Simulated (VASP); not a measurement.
**Re4RuW: single point with PBE**

The system is Re4RuW.

```
Re Ru W
1.0
     4.38957    0.00000    0.00000
    -2.19479    3.80148    0.00000
     0.00000    0.00000    5.49131
Re Ru W
4 1 1
Direct
  0.33333 0.66667 0.24444
  0.33333 0.66667 0.75556
  0.66667 0.33333 0.75556
  0.66667 0.33333 0.24444
  0.00000 0.00000 0.50000
  0.00000 0.00000 0.00000
```

The cell was generated, and may not be a known phase.

| Property | Result |
| --- | --- |
| Program | VASP 6.6.1 |
| Task | single point |
| Functional | PBE |
| Potentials or basis | VASP PAW PBE potentials, release 64 (Re, Ru_pv, W_sv) |
| Cutoff | 520 eV |
| k mesh | 6 × 6 × 4 |
| Occupations | gaussian, width 0.1 eV |
| Spin | no spin polarisation |

* Pressure: -0.4 GPa
* Largest force: 0.020 eV/Å
* Band gap on the k mesh: zero (bands 28 and 29 overlap by 0.88 eV)

Forces in eV/Å, atoms in the order of the input:
```
Re   0.000  0.000 -0.020
Re   0.000  0.000  0.020
Re   0.000  0.000  0.020
Re   0.000  0.000 -0.020
Ru   0.000  0.000  0.000
W    0.000  0.000  0.000
```

Stress tensor (GPa, compression positive):
```
-0.59  0.00  0.00
 0.00 -0.59  0.00
 0.00  0.00  0.05
```

Levels at points of the mesh, in eV from the Fermi level:
| k point | band 25 | band 26 | band 27 | band 28 | band 29 | band 30 | band 31 | band 32 |
| --- | --- | --- | --- | --- | --- | --- | --- | --- |
| (0.00, 0.00, 0.00) | -0.88 | -0.81 | -0.81 | -0.11 | -0.11 | 0.03 | 0.03 | 2.49 |
| (0.50, 0.00, 0.00) | -0.74 | -0.36 | -0.18 | 0.33 | 1.05 | 1.05 | 1.95 | 2.06 |
| (0.00, 0.00, 0.50) | -0.60 | -0.46 | -0.35 | 0.05 | 0.05 | 0.05 | 0.81 | 0.84 |
| (0.50, 0.00, 0.50) | -1.27 | -1.26 | -0.56 | -0.28 | 0.37 | 0.59 | 0.86 | 1.67 |

Run time: 3.3 min on 1 thread of Intel(R) Xeon(R) Platinum 8259CL CPU @ 2.50GHz (Skylake/Cascade Lake) (shared host), peak memory 0.27 GiB.

Caveat: spin-orbit coupling is left out, which moves the levels of the heavy elements.
